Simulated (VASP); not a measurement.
# AlGa2N3 (Imm2) in VASP: notebook, part 2 of 2

VASP 6.6.1. The steps go on from the part before.

### 3 Single point, PBE

INCAR reads:

```
  ALGO = Normal
  EDIFF = 1E-7
  ENCUT = 520
  GGA = PE
  ISIF = 2
  ISMEAR = -1
  LASPH = T
  LCHARG = F
  LREAL = F
  LWAVE = F
  NBANDS = 31
  NELM = 60
  PREC = Accurate
  SIGMA = 0.02
```

KPOINTS reads:

```
k-points
0
Gamma
  10 10 10
```

POSCAR reads:

```
AlGa2N3
1.0
   -1.5754990494      4.7262793681      2.2257097409
    1.5754990494     -4.7262793681      2.2257097409
    1.5754990494      4.7262793681     -2.2257097409
Al N Ga
1 3 2
Direct
   -0.0007737540     -0.0007737540      0.0000000000
    0.7626038156      0.2626038156      0.5000000000
    0.4065403792      0.2437908474      0.1627495318
    0.0810413157      0.2437908474      0.8372504682
    0.6661769274      0.0002941218      0.6658828056
    0.3344113162      0.0002941218      0.3341171944
```

Potentials or basis: VASP PAW PBE potentials, release 64 (Al, N, Ga_d).

The run is started by

```
$ cat potpaw_PBE.64/Al/POTCAR potpaw_PBE.64/N/POTCAR potpaw_PBE.64/Ga_d/POTCAR > POTCAR
$ mpirun -np 1 vasp_std > vasp.out
```

OUTCAR:

```text
EDIFF = 1E-7
   ENCUT = 520
   GGA = PE
   ISIF = 2
   ISMEAR = -1
   LASPH = T
   LREAL = F
   NELM = 60
   PREC = Accurate

 ion  position               nearest neighbor table
   1  0.999  0.999  0.000-   4 1.88   3 1.88   2 1.90   2 1.90   5 3.14   5 3.14   6 3.14   6 3.14

   2  0.763  0.263  0.500-   1 1.90   1 1.90   5 1.96   6 1.96
   3  0.407  0.244  0.163-   1 1.88   5 1.95   5 1.95   6 1.95
   4  0.081  0.244  0.837-   1 1.88   6 1.95   6 1.95   5 1.95
   5  0.666  0.000  0.666-   3 1.95   3 1.95   4 1.95   2 1.96   1 3.14   1 3.14
   6  0.334  0.000  0.334-   4 1.95   4 1.95   3 1.95   2 1.96   1 3.14   1 3.14

  LATTYP: Found a body centered orthorhombic cell.
 ALAT       =     3.1509980988
 B/A-ratio  =     1.4127014178
 C/A-ratio  =     2.9998617707

  Lattice vectors:

 A1 = (   1.5754990494,  -4.7262793681,  -2.2257097409)
 A2 = (  -1.5754990494,  -4.7262793681,   2.2257097409)
 A3 = (  -1.5754990494,   4.7262793681,  -2.2257097409)

Analysis of symmetry for initial positions (statically):
=====================================================================
 Subroutine PRICEL returns:
 Original cell was already a primitive cell.

 Routine SETGRP: Setting up the symmetry group for a
 body centered orthorhombic supercell.

 Subroutine GETGRP returns: Found  4 space group operations
 (whereof  4 operations were pure point group operations)
 out of a pool of  8 trial point group operations.

The static configuration has the point symmetry C_2v.

Analysis of symmetry for dynamics (positions and initial velocities):
=====================================================================
 Subroutine PRICEL returns:
 Original cell was already a primitive cell.

 Routine SETGRP: Setting up the symmetry group for a
[... 131 lines left out ...]
   IALGO  =     38    algorithm
   IMIX   =      4    mixing-type and parameters
     AMIX     =   0.40;   BMIX     =  1.00
     AMIX_MAG =   1.60;   BMIX_MAG =  1.00
  volume/ion in A,a.u.               =      11.05        74.56
  Fermi-wavevector in a.u.,A,eV,Ry     =   1.428029  2.698584 27.745911  2.039267
  Thomas-Fermi vector in A             =   2.548135
   LORBIT       =      0    0 simple, 1 ext, 2 COOP (PROOUT), +10 PAW based schemes
   GGA     = PE    functional components
   LHFCALC =     F    Hartree Fock is set to
   AEXX    =    0.0000 exact exchange contribution
   IVDW    =     0    specifies the selected vdW correction
   LEPSILON=     F    determine dielectric tensor
   LRPA    =     F    only Hartree local field effects (RPA)
 non-spin polarized calculation
  energy-cutoff  :      520.00
  volume of cell :       66.29
 maximum number of plane-waves:      1805
 NGX is ok and might be reduce to    42
   NGX = 21   NGY = 21   NGZ = 21

 number of electron      44.0000003 magnetization

 Free energy of the ion-electron system (eV)
  ---------------------------------------------------
  ext. energy  EPLUGINS =         0.00000000
  ---------------------------------------------------
  free energy    TOTEN  =       -39.11108325 eV

  energy without entropy =      -39.11108325  energy(sigma->0) =      -39.11108325

 E-fermi :   5.9416     XC(G=0): -11.4653

 val. band max:        5.5641895120   @ k =   0.0000   0.0000   0.0000
 cond. band min:       8.0524697254   @ k =   0.0000   0.0000   0.0000
 fundamental gap:      2.4882802134
 Fermi energy:         5.9415835642

 k-point     1 :       0.0000    0.0000    0.0000
  band No.  band energies     occupation
      1     -10.1186      2.00000
      2      -8.9306      2.00000
      3      -8.7473      2.00000
      4      -7.6195      2.00000
      5      -7.6074      2.00000
      6      -7.5883      2.00000
[... 805 lines left out ...]
     30      16.4060      0.00000
     31      16.9002      0.00000

 [... further k-points ...]

------------------------ aborting loop because EDIFF is reached ----------------------------------------

  FORCE on cell =-STRESS in cart. coord.  units (eV):
  Direction    XX          YY          ZZ          XY          YZ          ZX
  --------------------------------------------------------------------------------------
  -------------------------------------------------------------------------------------
  Total        2.3423305      2.3412996      2.3388271      0.0000000      0.0000000      0.0000000
  in kB       56.6099413     56.5850269     56.5252712      0.0000000      0.0000000      0.0000000
  external PRESSURE =      56.5734131 kB  Pullay stress =       0.0000000 kB

 VOLUME and BASIS-vectors are now :
 -----------------------------------------------------------------------------
  energy-cutoff  :      520.00
  volume of cell :       66.29
      direct lattice vectors                 reciprocal lattice vectors
    -1.575499049  4.726279368  2.225709741     0.000000000  0.105791461  0.224647442
     1.575499049 -4.726279368  2.225709741     0.317359760  0.000000000  0.224647442
     1.575499049  4.726279368 -2.225709741     0.317359760  0.105791461  0.000000000

 POSITION                                       TOTAL-FORCE (eV/Angst)
 -----------------------------------------------------------------------------------
      0.00000      0.00000      4.44798        -0.000000      0.000000     -0.005971
      0.00000      4.72628      1.16896         0.000000      0.000000      0.113312
      0.00000      1.53840      1.08522         0.000000     -0.072518     -0.056385
      1.57550      3.18788     -1.14049        -0.000000      0.072518     -0.056385
      0.00000      6.29430      0.00131        -0.000000     -0.006804      0.002714
      0.00000      3.15826      0.00131        -0.000000      0.006804      0.002714
 -----------------------------------------------------------------------------------
    total drift:                               -0.000001      0.000006     -0.000063

  FREE ENERGIE OF THE ION-ELECTRON SYSTEM (eV)
  ---------------------------------------------------
  free  energy   TOTEN  =       -39.1110832499 eV

  energy  without entropy=      -39.1110832499  energy(sigma->0) =      -39.11108325
```

OSZICAR:

```text
N       E                     dE             d eps       ncg     rms          rms(c)
DAV:   1     0.400036855534E+03    0.40004E+03   -0.20338E+04 11826   0.230E+03
DAV:   2     0.154275159927E+02   -0.38461E+03   -0.35976E+03 11595   0.560E+02
DAV:   3    -0.427052285646E+02   -0.58133E+02   -0.57057E+02 11907   0.159E+02
DAV:   4    -0.456205123406E+02   -0.29153E+01   -0.28988E+01 14790   0.391E+01
DAV:   5    -0.456833362819E+02   -0.62824E-01   -0.62802E-01 11928   0.537E+00    0.140E+01
DAV:   6    -0.389455726245E+02    0.67378E+01   -0.18648E+01 18027   0.562E+01    0.405E+00
DAV:   7    -0.391424283600E+02   -0.19686E+00   -0.28253E+00 12394   0.110E+01    0.350E+00
DAV:   8    -0.391458609306E+02   -0.34326E-02   -0.38150E-01 15901   0.775E+00    0.111E+00
DAV:   9    -0.391102960651E+02    0.35565E-01   -0.13336E-01 17785   0.546E+00    0.402E-01
DAV:  10    -0.391109540783E+02   -0.65801E-03   -0.11925E-02 12345   0.737E-01    0.161E-01
DAV:  11    -0.391110450081E+02   -0.90930E-04   -0.12453E-03 17176   0.477E-01    0.386E-02
DAV:  12    -0.391110789735E+02   -0.33965E-04   -0.16255E-04 14030   0.138E-01    0.150E-02
DAV:  13    -0.391110822035E+02   -0.32300E-05   -0.22997E-05 15432   0.585E-02    0.649E-03
DAV:  14    -0.391110832859E+02   -0.10825E-05   -0.50503E-06 12867   0.318E-02    0.418E-03
DAV:  15    -0.391110832499E+02    0.36021E-07   -0.92507E-07 14602   0.688E-03
   1 F= -.39111083E+02 E0= -.39111083E+02  d E =-.188848E-10
```

Run time: 17 min. Hardware: 1 thread of Oxide Virtual Turin-like, shared host; peak memory 0.42 GiB.

Results:

* Free energy: -39.1111 eV
* Pressure: 5.7 GPa
* Largest force: 0.113 eV/Å
* Band gap on the k mesh: 2.49 eV

Forces on the atoms (eV/Å):
```
Al   0.000  0.000 -0.006
N    0.000  0.000  0.113
N    0.000 -0.073 -0.056
N    0.000  0.073 -0.056
Ga   0.000 -0.007  0.003
Ga   0.000  0.007  0.003
```

Levels at points of the mesh, in eV from the valence-band top:
```csv
k point,band 18,band 19,band 20,band 21,band 22,band 23,band 24,band 25,band 26,band 27
"(0.00, 0.00, 0.00)",-1.72,-1.55,-0.08,-0.03,0.00,2.49,5.78,6.07,8.08,9.20
"(0.50, 0.00, 0.00)",-1.46,-1.22,-1.05,-0.80,-0.76,5.13,5.50,5.91,8.24,8.74
"(0.00, 0.50, 0.00)",-3.34,-2.23,-2.13,-0.83,-0.81,5.32,6.50,6.55,7.90,8.60
"(0.50, 0.50, 0.00)",-2.85,-2.43,-2.43,-1.73,-1.65,3.35,6.02,6.22,6.76,7.93
"(0.50, 0.50, 0.50)",-2.41,-1.72,-1.51,-0.54,-0.15,3.40,5.25,5.49,7.33,9.40
```

Caveat: the cell stands under pressure. A k mesh can miss the band edges.

### 4 Single point, PBE

This run uses another cell than the first one, of 11.38 Å³/atom.

INCAR reads:

```
PREC     = Accurate       # precision mode
ENCUT    = 520            # plane-wave cutoff, eV
EDIFF    = 1E-7           # SCF threshold, eV
ISMEAR   = -1             # smearing method
SIGMA    = 0.02           # smearing width, eV
LREAL    = F              # projectors in reciprocal space
LASPH    = T              # aspherical terms in the spheres
NELM     = 80             # most SCF steps
ALGO     = Normal         # electronic algorithm
ISIF     = 2              # what is computed and relaxed
LWAVE    = F              # write WAVECAR
LCHARG   = F              # write CHGCAR
GGA      = PE             # functional
NBANDS   = 31             # bands
```

KPOINTS reads:

```
regular mesh
0
Gamma
  10 10 10
```

POSCAR reads:

```
AlGa2N3
1.0
   -1.5913012086      4.7736976498      2.2477569496
    1.5913012086     -4.7736976498      2.2477569496
    1.5913012086      4.7736976498     -2.2477569496
Al N Ga
1 3 2
Direct
   -0.0007516381     -0.0007516381      0.0000000000
    0.7635975948      0.2635975948      0.5000000000
    0.4057912604      0.2433181862      0.1624730742
    0.0808451119      0.2433181862      0.8375269258
    0.6660515980      0.0002588355      0.6657927625
    0.3344660730      0.0002588355      0.3342072375
```

The run is started by

```
$ cat potpaw_PBE.64/Al/POTCAR potpaw_PBE.64/N/POTCAR potpaw_PBE.64/Ga_d/POTCAR > POTCAR
$ mpirun -np 1 vasp_std > vasp.out
```

It took 16 min on 1 thread of Oxide Virtual Turin-like, shared host; peak memory 0.45 GiB.

It converged, with:

```
Free energy            : -39.1472 eV
Pressure               : 0.0 GPa
Largest force          : 0.025 eV/Å
Band gap on the k mesh : 2.28 eV
```

Forces on the atoms (eV/Å):
```
Al   0.000  0.000  0.001
N    0.000  0.000  0.025
N    0.000 -0.017 -0.012
N    0.000  0.017 -0.012
Ga   0.000  0.002 -0.001
Ga   0.000 -0.002 -0.001
```

Levels at points of the mesh, in eV from the valence-band top:
```
           k point  band 18  band 19  band 20  band 21  band 22  band 23  band 24  band 25  band 26  band 27
(0.00, 0.00, 0.00)    -1.67    -1.49    -0.08    -0.03     0.00     2.28     5.72     5.99     7.79     8.97
(0.50, 0.00, 0.00)    -1.41    -1.20    -1.02    -0.77    -0.73     4.90     5.33     5.76     8.03     8.52
(0.00, 0.50, 0.00)    -3.26    -2.15    -2.06    -0.80    -0.78     5.08     6.43     6.48     7.60     8.38
(0.50, 0.50, 0.00)    -2.77    -2.35    -2.34    -1.67    -1.59     3.34     5.90     6.13     6.57     7.64
(0.50, 0.50, 0.50)    -2.33    -1.65    -1.47    -0.52    -0.15     3.39     5.04     5.28     7.16     9.17
```

A k mesh can miss the band edges.

### 5 Summary

```csv
level,cell,k mesh,gap on the mesh (eV),pressure (GPa),largest force (eV/Å)
r2SCAN,"a = 5.457 Å, angles 146.4, 60.0, 131.9°, 6 atoms",8 × 8 × 8,2.96,0.6,0.09
PBE,"a = 5.457 Å, angles 146.4, 60.0, 131.9°, 6 atoms",10 × 10 × 10,2.49,5.7,0.11
PBE,"a = 5.511 Å, angles 146.4, 60.0, 131.9°, 6 atoms",10 × 10 × 10,2.28,0.0,0.03
```

Alike in all rows: task single point; potentials or basis VASP PAW PBE potentials, release 64 (Al, N, Ga_d); no spin polarisation; cutoff (eV) 520; smearing fermi-dirac 0.02 eV.

Caveats: the PAW data sets were made with another functional, which shifts forces and pressure a little (at least some runs); the cell stands under pressure (at least some runs).

Total energies depend on the potentials used, so only differences within one code and one set of settings carry meaning.
